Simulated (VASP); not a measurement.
Here is a VASP 6.6.1 calculation.

The input INCAR:

```
ALGO = Normal
EDIFF = 1E-6
ENCUT = 600
GGA = PS
GGA_COMPAT = False
ISIF = 2
ISMEAR = 1
ISPIN = 2
LASPH = True
LCHARG = False
LMAXMIX = 4
LORBIT = 11
LREAL = False
LWAVE = False
MAGMOM = 2.6 2.87 2.87 1.99
NBANDS = 28
NELM = 200
PREC = Accurate
SIGMA = 0.1
```

KPOINTS

```
k-points
0
Gamma
  10 10 14
```

The input POSCAR:

```
Fe3Co
1.0
    4.0235794450      0.0000000000      0.0000000000
    0.0000000000      4.0235794450      0.0000000000
    0.0000000000      0.0000000000      2.8277051700
Fe Co
3 1
Direct
    0.5000000000      0.5000000000      0.0000000000
    0.5000000000      0.0000000000      0.5000000000
    0.0000000000      0.5000000000      0.5000000000
    0.0000000000      0.0000000000      0.0000000000
```

Potentials or basis: VASP PAW PBE potentials, release 64 (Fe, Co).

The run is started by

```bash
$ cat potpaw_PBE.64/Fe/POTCAR potpaw_PBE.64/Co/POTCAR > POTCAR
$ mpirun -np 1 vasp_std > vasp.out
```

Q: Estimate the pressure.

A: -8.0 GPa.

Q: What does it give for the net moment?

A: 9.25 μB per cell.

Q: What does it give for the site moments?

A: Fe +2.35, +2.58 (each value once); Co +1.73 μB.

Stress tensor (GPa, compression positive):
```
-7.93  0.00  0.00
 0.00 -7.93  0.00
 0.00  0.00 -8.04
```

Caveat: the cell stands under tension; the PAW data sets were made with another functional, which shifts forces and pressure a little.

The PBEsol single point behind this (4 atoms in its input) took 14 min of wall time on one MPI rank of virtual AMD Turin. The host was shared with other jobs, which can slow a run.
